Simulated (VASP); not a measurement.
Runs of VASP 6.6.1 on AlN (zincblende type). The structure is that of space group F-43m (No. 216), or close to it. The cells are those of the table. 

```tsv
cell	gap on the mesh (eV)	pressure (GPa)
a = 2.890 Å, angles 60.0°, 2 atoms	3.45	(b)
a = 2.790 Å, angles 60.0°, 2 atoms	3.46	(a)
a = 2.683 Å, angles 60.0°, 2 atoms	3.45	203.3
a = 2.984 Å, angles 60.0°, 2 atoms	3.42	31.3
```

Alike in all rows: task single point; level PBE; potentials or basis VASP PAW PBE potentials, release 64 (Al, N); no spin polarisation; k mesh 17 × 17 × 17; smearing fermi-dirac 0.08 eV.

Q: Estimate the missing entries.

A: (a) 119.6; (b) 66.2.

Caveats: the cell stands under pressure; an odd mesh through Γ misses points on the zone boundary, where band edges can lie.

Cost: 4 timed runs behind this (PBE single point; inputs of 2 atoms) took 17 to 32 s of wall time each, on one MPI rank of Intel Xeon (Emerald Rapids) or Intel Xeon 8481C. The hosts were shared with other jobs.
